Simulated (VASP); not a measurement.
Write the native input for VASP 6.6.1 that does the following.

```yaml
Task: single point
Functional: LDA
Potentials_or_basis: VASP PAW LDA potentials, release 64 (Mg_sv, O)
Cutoff: 840 eV
k_mesh: 10 × 10 × 10
Occupations: gaussian, width 0.02 eV
Spin: no spin polarisation
Dipole_correction: no
Further_INCAR_settings: ALGO = Normal; EDIFF = 1e-06; NBANDS = 15
```

The structure of MgO lies in POSCAR:

```
MgO
1.0
    0.0000000000      2.0631940875      2.0631940875
    2.0631940875      0.0000000000      2.0631940875
    2.0631940875      2.0631940875      0.0000000000
Mg O
1 1
Direct
    0.0000000000      0.0000000000      0.0000000000
    0.5000000000      0.5000000000      0.5000000000
```

One way to write it, as run:

INCAR

```
SYSTEM = MgO
PREC = Accurate
ENCUT = 840
EDIFF = 1E-6
ISMEAR = 0
SIGMA = 0.02
LREAL = .False.
LASPH = .True.
NELM = 120
ALGO = Normal
ISIF = 2
LWAVE = .False.
LCHARG = .False.
NBANDS = 15
GGA_COMPAT = .False.
```

KPOINTS

```
regular mesh
0
Gamma
  10 10 10
  0 0 0
```

Potentials or basis: VASP PAW LDA potentials, release 64 (Mg_sv, O).

Run with:

```sh
$ cat potpaw_LDA.64/Mg_sv/POTCAR potpaw_LDA.64/O/POTCAR > POTCAR
$ mpirun -np 1 vasp_std > vasp.out
```

It gave:

The pressure is 5.0 GPa. The band gap on the k mesh is 5.29 eV.

Caveat: the cell stands under pressure.

It took 16 s on 1 thread of AMD EPYC 7R13 Processor (Zen 3) (shared host), peak memory 0.12 GiB.
